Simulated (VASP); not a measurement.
The system is Ba3Au.

```xyz
4
Lattice="5.0452 0.0000 0.0000 0.0000 5.0452 0.0000 0.0000 0.0000 5.0452" Properties=species:S:1:pos:R:3 pbc="T T T"
Ba    0.0000    2.5226    2.5226
Ba    2.5226    0.0000    2.5226
Ba    2.5226    2.5226    0.0000
Au    0.0000    0.0000    0.0000
```

| Property | Result |
| --- | --- |
| Program | VASP 6.6.1 |
| Task | relaxation of cell and atoms |
| Functional | PBE |
| Potentials or basis | VASP PAW PBE potentials, release 64 (Ba_sv, Au) |
| Cutoff | 600 eV |
| k mesh | 4 × 4 × 4 |
| Occupations | gaussian, width 0.1 eV |
| Spin | no spin polarisation |

At the start: pressure 7.7 GPa; volume 32.10 Å³/atom.

Problem. Where does the relaxation end?

Solution. Over 4 steps the energy falls by 223.2 meV/atom and the volume is 43.94 Å³/atom (+36.9 %); space group Pm-3m (No. 221, to 0.1 Å) before and after.

The path:
```tsv
step	energy change (eV)	largest force (eV/Å)	pressure (GPa)	volume (Å³)
1	0.0000	0.0000	7.68	128.42
2	-0.8177	0.0000	1.64	159.18
3	-0.8735	0.0000	-0.67	183.96
4	-0.8928	0.0000	-0.06	175.77
```

Final structure:
```yaml
crystal:
  lattice:
    - [5.60165, 0.00000, 0.00000]
    - [0.00000, 5.60165, 0.00000]
    - [0.00000, 0.00000, 5.60165]
  atoms:
    - { symbol: Ba, position: [0.00000, 0.50000, 0.50000] }
    - { symbol: Ba, position: [0.50000, 0.00000, 0.50000] }
    - { symbol: Ba, position: [0.50000, 0.50000, 0.00000] }
    - { symbol: Au, position: [0.00000, 0.00000, 0.00000] }
```

Caveat: the volume moved by over 15 % at a fixed basis, so the end points are rough.

Time and hardware: the PBE cell relaxation behind this (4 atoms in its input) took 64 s on one MPI rank of Intel Xeon 6975P-C (Granite Rapids). Command: `mpirun -np 1 vasp_std > vasp.out`. The host was shared with other jobs.
